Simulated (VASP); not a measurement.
Wanted: the native input for a VASP 6.6.1 run.

```yaml
Task: single point
Functional: PBE
Potentials_or_basis: VASP PAW PBE potentials, release 64 (Ta_pv, N)
Cutoff: 600 eV
k_mesh: 7 × 7 × 7
Occupations: gaussian, width 0.05 eV
Spin: collinear spin
Starting_moments: "[0.07, 0.01] μB"
Hubbard_terms: Ta d U = 4.0 eV
Dipole_correction: no
Further_INCAR_settings: ALGO = Normal; EDIFF = 1e-06; NBANDS = 19
```

The structure of TaN lies in POSCAR:

```
TaN
1.0
    0.0000000000      2.1790013100      2.1790013100
    2.1790013100      0.0000000000      2.1790013100
    2.1790013100      2.1790013100      0.0000000000
Ta N
1 1
Direct
    0.5000000000      0.5000000000      0.5000000000
    0.0000000000      0.0000000000      0.0000000000
```

One way to write it, as run:

INCAR

```
SYSTEM = TaN
PREC = Accurate
ENCUT = 600
EDIFF = 1E-6
ISMEAR = 0
SIGMA = 0.05
LREAL = .False.
LASPH = .True.
NELM = 200
ALGO = Normal
ISIF = 2
LWAVE = .False.
LCHARG = .True.
ISPIN = 2
MAGMOM = 0.07 0.01
LORBIT = 11
LMAXMIX = 4
LDAU = .True.
LDAUTYPE = 2
LDAUL = 2 -1
LDAUU = 4 0
LDAUJ = 0 0
LDAUPRINT = 1
GGA = PE
LELF = .True.
LVHAR = .True.
NBANDS = 19
GGA_COMPAT = .False.
```

KPOINTS

```
regular mesh
0
Gamma
  7 7 7
  0 0 0
```

Potentials or basis: VASP PAW PBE potentials, release 64 (Ta_pv, N).

Launch:

```sh
$ cat potpaw_PBE.64/Ta_pv/POTCAR potpaw_PBE.64/N/POTCAR > POTCAR
$ mpirun -np 1 vasp_std > vasp.out
```

It gave:

| Property | Result |
| --- | --- |
| Pressure | 28.3 GPa |
| Band gap on the k mesh | zero (filled and empty bands overlap) |
| Net moment | 0.00 μB per cell |
| Valence electrons inside the program's atomic spheres | Ta 8.88; N 3.81 |

Caveat: the cell stands under pressure; spin-orbit coupling is left out, which moves the levels of the heavy elements.

It took 28 s on 1 thread of Intel(R) Xeon(R) Processor (Emerald Rapids), on a shared host, peak memory 0.18 GiB.
